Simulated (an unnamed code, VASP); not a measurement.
## Two plane-wave programs on K3RuW

```
CELL_PARAMETERS angstrom
5.88867 0.00000 0.00000
0.00000 5.88867 0.00000
0.00000 0.00000 5.60573
ATOMIC_POSITIONS crystal
K 0.00000 0.50000 0.50000
K 0.50000 0.00000 0.50000
K 0.50000 0.50000 0.00000
Ru 0.50000 0.50000 0.50000
W 0.00000 0.00000 0.00000
```

Alike in both runs: functional PBE; k mesh 3 × 3 × 3; occupations gaussian, width 0.2 eV; no spin polarisation.

The unnamed code relaxed the structure, and its values are those at the end. VASP's run is a single point on that final structure, the one shown.

|  | VASP | unnamed code |
| --- | --- | --- |
| version | VASP 6.6.1 | unnamed code |
| potentials or method | VASP PAW PBE potentials, release 64 (K_sv, Ru_pv, W_sv) | scalar-relativistic, plane waves, PAW |
| plane-wave cutoff (eV) | 500 | 420 |
| valence electrons in the cell | 55 | 57 |

```csv
,VASP,unnamed code,unnamed code less VASP
gap on the k mesh at the Fermi level (eV),none,none,-
pressure (GPa),0.3,0.2,-0.07
```

A gap of «none» marks a metal or a gap that the smearing closes. VASP's potentials hold 55 valence electrons a cell and the unnamed code's 57, so a difference there can come from the potentials and not from the codes.

The k mesh is coarse, so the values compare programs but aren't converged. Neither program's run includes spin-orbit coupling.

Cost of the runs:

- unnamed code: 7.2 s of wall time on 1 thread of an Intel Xeon 6975P-C (Granite Rapids), started by `dft run input.yaml --threads 1 --pin off --max-ram 2560MiB --backend cpu --events-out ev --progress --plain --runs-dir out`.

Each run was timed once on a host shared with other jobs, which can slow it. The unnamed code's time covers its whole relaxation, of 5 steps. The unnamed code was a development build. These times show the scale of the cost.
